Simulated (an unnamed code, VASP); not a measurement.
**One calculation of Ta2N, two programs**

INCAR

```
PREC     = Accurate       # precision mode
ENCUT    = 520            # plane-wave cutoff, eV
EDIFF    = 1E-6           # SCF threshold, eV
ISMEAR   = 0              # smearing method
SIGMA    = 0.15           # smearing width, eV
LREAL    = F              # projectors in reciprocal space
LASPH    = T              # aspherical terms in the spheres
NELM     = 80             # most SCF steps
ALGO     = Normal         # electronic algorithm
ISIF     = 2              # what is computed and relaxed
LWAVE    = F              # write WAVECAR
LCHARG   = F              # write CHGCAR
GGA      = PE             # functional
NBANDS   = 50             # bands
```

Contents of KPOINTS:

```
Automatic mesh
0
Gamma
  9 9 8
```

POSCAR

```
Ta2N
1.0
    5.1794057167      0.0000000000      0.0000000000
   -2.5897028583      4.4854969272      0.0000000000
    0.0000000000      0.0000000000      5.2166974379
Ta N
6 3
Direct
    0.6905948076      0.6905948076      0.7528547364
    0.0000000000      0.3094051924      0.7528547364
    0.3094051924      0.0000000000      0.7528547364
    0.3094051924      0.3094051924      0.2471452636
    0.0000000000      0.6905948076      0.2471452636
    0.6905948076      0.0000000000      0.2471452636
    0.6666666667      0.3333333333      0.5000000000
    0.3333333333      0.6666666667      0.5000000000
    0.0000000000      0.0000000000      0.0000000000
```

Input for the unnamed code:

```yaml
crystal:
  lattice:
    - [5.1794057167, 0.0, 0.0]
    - [-2.5897028583, 4.4854969272, 0.0]
    - [0.0, 0.0, 5.2166974379]
  atoms:
    - { symbol: Ta, position: [0.6905948076, 0.6905948076, 0.7528547364] }
    - { symbol: Ta, position: [0.0, 0.3094051924, 0.7528547364] }
    - { symbol: Ta, position: [0.3094051924, 0.0, 0.7528547364] }
    - { symbol: Ta, position: [0.3094051924, 0.3094051924, 0.2471452636] }
    - { symbol: Ta, position: [0.0, 0.6905948076, 0.2471452636] }
    - { symbol: Ta, position: [0.6905948076, 0.0, 0.2471452636] }
    - { symbol: "N", position: [0.6666666667, 0.3333333333, 0.5] }
    - { symbol: "N", position: [0.3333333333, 0.6666666667, 0.5] }
    - { symbol: "N", position: [0.0, 0.0, 0.0] }
basis:
  ecutwfc: 520.0
kpoints:
  mp_grid: { grid: [9, 9, 8] }
hamiltonian:
  xc: pbe
  pseudopotentials: { kind: paw, paw: { folder: soft_1 } }
scf:
  occupations: { method: gaussian, width: 0.15 }
output:
  forces: true
  stress: true
  eigenvalues: true
```

Alike in both runs: task single point; functional PBE; k mesh 9 × 9 × 8; occupations gaussian, width 0.15 eV; no spin polarisation.

|  | VASP | unnamed code |
| --- | --- | --- |
| version | VASP 6.6.1 | unnamed code |
| potentials or method | VASP PAW PBE potentials, release 64 (Ta_pv, N) | scalar-relativistic, plane waves, PAW |
| plane-wave cutoff (eV) | 520 | 520 |
| valence electrons in the cell | 81 | 93 |

|  | VASP | unnamed code | unnamed code less VASP |
| --- | --- | --- | --- |
| gap on the k mesh at the Fermi level (eV) | none | none | - |
| pressure (GPa) | 6.6 | 6.0 | -0.54 |
| traceless stress, the component that is largest in VASP (GPa) | -14.36 | -14.40 | -0.040 |
| rms of the force components (eV/Å) | 1.886 | 1.881 | -0.0054 |

Atom by atom the forces differ by 0.005 eV/Å (rms over components). A gap of «none» marks a metal or a gap that the smearing closes. VASP's potentials hold 81 valence electrons a cell and the unnamed code's 93, so a difference there can come from the potentials and not from the codes.

Neither program's run includes spin-orbit coupling.

How long it took:

|  | unnamed code | VASP |
| --- | --- | --- |
| wall time | 8.2 s | not given |
| run on | 4 threads | 1 core |
| processor | AMD EPYC 7B13 (Zen 3) | AMD EPYC 9R45 (Zen 5) |
| launch command | `dft run input.yaml --threads 4 --pin off --max-ram 8192MiB --backend cpu --events-out ev --progress --plain --runs-dir out` | `mpirun -np 1 vasp_std > vasp.out` |

Each time is that of a single run on a host shared with other jobs, which can slow it. A time includes anything else that the run computed. The unnamed code was a development build.
